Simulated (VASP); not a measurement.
# MgI2 (P-3m1) in VASP: a series of runs, part 2 of 2

VASP 6.6.1. Earlier steps stand in the parts before.

## 4. Single point, PBE+D3(BJ) (30.59 Å³/atom)

This run uses another cell than the first one, of 30.59 Å³/atom.

File INCAR:

```
ALGO = Normal
EDIFF = 1E-6
ENCUT = 600
GGA = PE
GGA_COMPAT = False
ISIF = 2
ISMEAR = 0
IVDW = 12
LASPH = True
LCHARG = False
LREAL = False
LWAVE = False
NBANDS = 15
NELM = 120
PREC = Accurate
SIGMA = 0.02
```

File KPOINTS:

```
k-points
0
Gamma
  6 6 4
```

File POSCAR:

```
MgI2
1.0
    4.0342791900      0.0000000000      0.0000000000
   -2.0171395950      3.4937882645      0.0000000000
    0.0000000000      0.0000000000      6.5116231442
Mg I
1 2
Direct
    0.0000000000      0.0000000000      0.0000000000
    0.3333333333      0.6666666667      0.2572737386
    0.6666666667      0.3333333333      0.7427262614
```

Potentials or basis: VASP PAW PBE potentials, release 64 (Mg, I).

The run is started by

```
cat potpaw_PBE.64/Mg/POTCAR potpaw_PBE.64/I/POTCAR > POTCAR
mpirun -np 1 vasp_std > vasp.out
```

OUTCAR:

```text
EDIFF = 1E-6
   ENCUT = 600
   GGA = PE
   ISIF = 2
   ISMEAR = 0
   IVDW = 12
   LASPH = True
   LREAL = False
   NELM = 120
   PREC = Accurate
 IVDW          = 12

 ion  position               nearest neighbor table
   1  0.000  0.000  0.000-   2 2.87   3 2.87   3 2.87   2 2.87   3 2.87   2 2.87
   2  0.333  0.667  0.257-   1 2.87   1 2.87   1 2.87
   3  0.667  0.333  0.743-   1 2.87   1 2.87   1 2.87

  LATTYP: Found a hexagonal cell.
[... 624 lines left out ...]

 Edisp (eV)   -1.04041

 E8    (eV) :    -0.4652

  FORCE on cell =-STRESS in cart. coord.  units (eV):
  Direction    XX          YY          ZZ          XY          YZ          ZX
  --------------------------------------------------------------------------------------
  -------------------------------------------------------------------------------------
  Total       1.21212     1.21212     1.19015     0.00000     0.00000    -0.00000
  in kB      21.15953    21.15953    20.77587     0.00000     0.00000    -0.00000
  external pressure =       21.03 kB  Pullay stress =        0.00 kB

 VOLUME and BASIS-vectors are now :
 -----------------------------------------------------------------------------
  energy-cutoff  :      600.00
  volume of cell :       91.78
      direct lattice vectors                 reciprocal lattice vectors
     4.034279190  0.000000000  0.000000000     0.247875755  0.143111134  0.000000000
    -2.017139595  3.493788265  0.000000000     0.000000000  0.286222268  0.000000000
     0.000000000  0.000000000  6.511623144     0.000000000  0.000000000  0.153571541

 POSITION                                       TOTAL-FORCE (eV/Angst)
 -----------------------------------------------------------------------------------
      0.00000      0.00000      0.00000         0.000000      0.000000      0.000000
     -0.00000      2.32919      1.67527         0.000000     -0.000000     -0.011900
      2.01714      1.16460      4.83635        -0.000000      0.000000      0.011900
 -----------------------------------------------------------------------------------
    total drift:                                0.000000     -0.000000      0.000000

  FREE ENERGIE OF THE ION-ELECTRON SYSTEM (eV)
  ---------------------------------------------------
  free  energy   TOTEN  =        -8.5751162962 eV

  energy  without entropy=       -8.5751162962  energy(sigma->0) =       -8.57511630
```

stdout:

```text
POSCAR found type information on POSCAR MgI
 POSCAR found :  2 types and       3 ions
 scaLAPACK will be used
 LDA part: xc-table for (Slater+PW92), standard interpolation
 POSCAR, INCAR and KPOINTS ok, starting setup
 FFT: planning ... GRIDC
 FFT: planning ... GRID_SOFT
 FFT: planning ... GRID
 WAVECAR not read
 entering main loop
```

It took 34 s on 1 thread of Intel Xeon 8481C, shared host; peak memory 0.25 GiB.

What came out:

```
Free energy                : -8.5751 eV
Pressure                   : 2.1 GPa
Largest force              : 0.012 eV/Å
Band gap on the k mesh     : 3.38 eV (least direct gap 3.84 eV)
Dispersion energy per atom : -0.347 eV
```

Forces on the atoms (eV/Å):
```
Mg   0.000  0.000  0.000
I    0.000  0.000 -0.012
I    0.000  0.000  0.012
```

Caveat: spin-orbit coupling is left out, which moves the levels of the heavy elements. A k mesh can miss the band edges.

## 5. Relaxation of shape and atoms at fixed volume, PBE+D3(BJ) (29.59 Å³/atom)

This run uses another cell than the first one, of 29.59 Å³/atom.

File INCAR:

```
SYSTEM = MgI2
  ALGO = Normal
  EDIFF = 1E-7
  EDIFFG = -0.01
  ENCUT = 600
  GGA = PE
  GGA_COMPAT = .False.
  IBRION = 2
  ISIF = 4
  ISMEAR = 0
  IVDW = 12
  LASPH = .True.
  LCHARG = .False.
  LREAL = .False.
  LWAVE = .False.
  NELM = 120
  NELMIN = 4
  NSW = 50
  PREC = Accurate
  SIGMA = 0.02
```

File KPOINTS:

```
k-points
0
Gamma
  6 6 4
  0 0 0
```

File POSCAR:

```
MgI2
1.0
    3.9894501552      0.0000000000      0.0000000000
   -1.9947250776      3.4549651815      0.0000000000
    0.0000000000      0.0000000000      6.4392657869
Mg I
1 2
Direct
    0.0000000000      0.0000000000      0.0000000000
    0.3333333333      0.6666666667      0.2572737386
    0.6666666667      0.3333333333      0.7427262614
```

The run is started by

```
cat potpaw_PBE.64/Mg/POTCAR potpaw_PBE.64/I/POTCAR > POTCAR
mpirun -np 1 vasp_std > vasp.out
```

Run time: 2 min. Hardware: 1 thread of Intel Xeon 8481C, shared host; peak memory 0.26 GiB.

It converged, with:

```yaml
Free_energy: -8.5243 eV
Energy_gained_by_relaxing: 1.1 meV/atom
Ionic_steps: 6
Pressure_after_relaxing: 3.3 GPa
Band_gap_on_the_k_mesh: 3.34 eV (least direct gap 3.91 eV)
Dispersion_energy_per_atom: -0.359 eV
```

The path:
| step | energy change (eV) | largest force (eV/Å) | pressure (GPa) | volume (Å³) |
| --- | --- | --- | --- | --- |
| 1 | 0.0000 | 0.1535 | 3.65 | 88.76 |
| 2 | -0.0018 | 0.0950 | 3.51 | 88.76 |
| 3 | -0.0030 | 0.0121 | 3.27 | 88.76 |
| 4 | -0.0030 | 0.0003 | 3.30 | 88.76 |
| 5 | -0.0031 | 0.0000 | 3.29 | 88.76 |
| 6 | -0.0032 | 0.0001 | 3.28 | 88.76 |

Final structure:
```xyz
3
Lattice="3.9959 0.0000 0.0000 -1.9980 3.4606 0.0000 0.0000 0.0000 6.4184" Properties=species:S:1:pos:R:3 pbc="T T T"
Mg    0.0000    0.0000    0.0000
I     0.0000    2.3071    1.6719
I     1.9980    1.1535    4.7465
```

Levels at points of the mesh, in eV from the valence-band top:
| k point | band 6 | band 7 | band 8 | band 9 | band 10 | band 11 |
| --- | --- | --- | --- | --- | --- | --- |
| (0.00, 0.00, 0.00) | -0.18 | -0.18 | 0.00 | 3.91 | 4.61 | 6.72 |
| (0.50, 0.00, 0.00) | -1.83 | -1.49 | -0.65 | 3.51 | 4.93 | 5.12 |
| (0.00, 0.00, 0.50) | -0.48 | -0.43 | -0.43 | 4.85 | 5.00 | 6.39 |
| (0.50, 0.00, 0.50) | -1.39 | -1.23 | -1.19 | 3.42 | 4.75 | 5.25 |

Caveat: spin-orbit coupling is left out, which moves the levels of the heavy elements. A k mesh can miss the band edges.

## 6. Relaxation of shape and atoms at fixed volume, PBE+D3(BJ) (30.59 Å³/atom)

This run uses another cell than the first one, of 30.59 Å³/atom.

File INCAR:

```
SYSTEM = MgI2
PREC     = Accurate       ! precision mode
ENCUT    = 600            ! plane-wave cutoff, eV
EDIFF    = 1E-7           ! SCF threshold, eV
ISMEAR   = 0              ! smearing method
SIGMA    = 0.02           ! smearing width, eV
LREAL    = .False.        ! projectors in reciprocal space
LASPH    = .True.         ! aspherical terms in the spheres
NELM     = 120            ! most SCF steps
ALGO     = Normal         ! electronic algorithm
ISIF     = 4              ! what is computed and relaxed
LWAVE    = .False.        ! write WAVECAR
LCHARG   = .False.        ! write CHGCAR
GGA      = PE             ! functional
IVDW     = 12             ! dispersion correction
IBRION   = 2              ! ionic algorithm
NSW      = 50             ! ionic steps
EDIFFG   = -0.01          ! ionic threshold
GGA_COMPAT= .False.      
NELMIN   = 4
```

File KPOINTS:

```
regular mesh
0
Gamma
  6 6 4
  0 0 0
```

File POSCAR:

```
MgI2
1.0
    4.0222711564      0.0000000000      0.0000000000
   -2.0111355782      3.4833890023      0.0000000000
    0.0000000000      0.0000000000      6.5505606018
Mg I
1 2
Direct
    0.0000000000      0.0000000000      0.0000000000
    0.3333333333      0.6666666667      0.2533468645
    0.6666666667      0.3333333333      0.7466531355
```

Potentials or basis: VASP PAW PBE potentials, release 64 (Mg, I).

The run is started by

```
cat potpaw_PBE.64/Mg/POTCAR potpaw_PBE.64/I/POTCAR > POTCAR
mpirun -np 1 vasp_std > vasp.out
```

Wall time 1.9 min (1 thread of Intel Xeon 8481C, shared host); peak memory 0.26 GiB.

Results (log left out):

- Free energy: -8.5751 eV
- Energy gained by relaxing: 1.3 meV/atom
- Ionic steps: 5
- Pressure after relaxing: 2.1 GPa
- Band gap on the k mesh: 3.38 eV (least direct gap 3.84 eV)
- Dispersion energy per atom: -0.347 eV

The path:
| step | energy change (eV) | largest force (eV/Å) | pressure (GPa) | volume (Å³) |
| --- | --- | --- | --- | --- |
| 1 | 0.0000 | 0.1536 | 2.54 | 91.78 |
| 2 | -0.0019 | 0.1022 | 2.41 | 91.78 |
| 3 | -0.0036 | 0.0058 | 2.15 | 91.78 |
| 4 | -0.0038 | 0.0023 | 2.14 | 91.78 |
| 5 | -0.0039 | 0.0002 | 2.13 | 91.78 |

Final structure:
```cif
data_structure
_symmetry_space_group_name_H-M 'P 1'
_symmetry_Int_Tables_number 1
_cell_length_a 4.0347
_cell_length_b 4.0347
_cell_length_c 6.5104
_cell_angle_alpha 90.000
_cell_angle_beta 90.000
_cell_angle_gamma 120.000
_cell_volume 91.78
loop_
_atom_site_label
_atom_site_type_symbol
_atom_site_fract_x
_atom_site_fract_y
_atom_site_fract_z
_atom_site_occupancy
Mg1 Mg 0.00000 0.00000 0.00000 1
I1 I 0.33333 0.66667 0.25703 1
I2 I 0.66667 0.33333 0.74297 1
```

Levels at points of the mesh, in eV from the valence-band top:
```tsv
k point	band 5	band 6	band 7	band 8	band 9	band 10	band 11	band 12
(0.00, 0.00, 0.00)	-0.65	-0.16	-0.16	0.00	3.84	4.65	6.71	6.71
(0.50, 0.00, 0.00)	-2.50	-1.71	-1.35	-0.60	3.54	5.06	5.16	6.65
(0.00, 0.00, 0.50)	-0.45	-0.45	-0.37	-0.37	4.84	4.92	6.42	6.42
(0.50, 0.00, 0.50)	-1.38	-1.33	-1.13	-1.06	3.44	4.86	5.36	5.70
```

Caveat: spin-orbit coupling is left out, which moves the levels of the heavy elements.

## 7. Summary

| task | cell | gap on the mesh (eV) | pressure (GPa) | largest force (eV/Å) |
| --- | --- | --- | --- | --- |
| single point | a = 4.155, b = 4.155, c = 6.947 Å, angles 90.0, 90.0, 120.0°, 3 atoms, atomic positions A | 3.56 | -0.5 | 0.01 |
| single point | a = 3.996, b = 3.996, c = 6.417 Å, angles 90.0, 90.0, 120.0°, 3 atoms, atomic positions B | 3.33 | 3.3 | 0.01 |
| single point | a = 4.034, b = 4.034, c = 6.512 Å, angles 90.0, 90.0, 120.0°, 3 atoms, atomic positions C | 3.38 | 2.1 | 0.01 |
| relaxation of shape and atoms at fixed volume | relaxed from a = 3.989, b = 3.989, c = 6.439 Å, angles 90.0, 90.0, 120.0°, 3 atoms, atomic positions C | 3.34 | 3.3 | - |
| relaxation of shape and atoms at fixed volume | relaxed from a = 4.022, b = 4.022, c = 6.551 Å, angles 90.0, 90.0, 120.0°, 3 atoms, atomic positions D | 3.38 | 2.1 | - |

Alike in all rows: level PBE+D3(BJ); potentials or basis VASP PAW PBE potentials, release 64 (Mg, I); no spin polarisation; k mesh 6 × 6 × 4; cutoff (eV) 600; smearing gaussian 0.02 eV.

Caveats: spin-orbit coupling is left out, which moves the levels of the heavy elements; the cell stands under pressure (at least some runs).

Absolute energies hang on the potentials; compare differences alone.
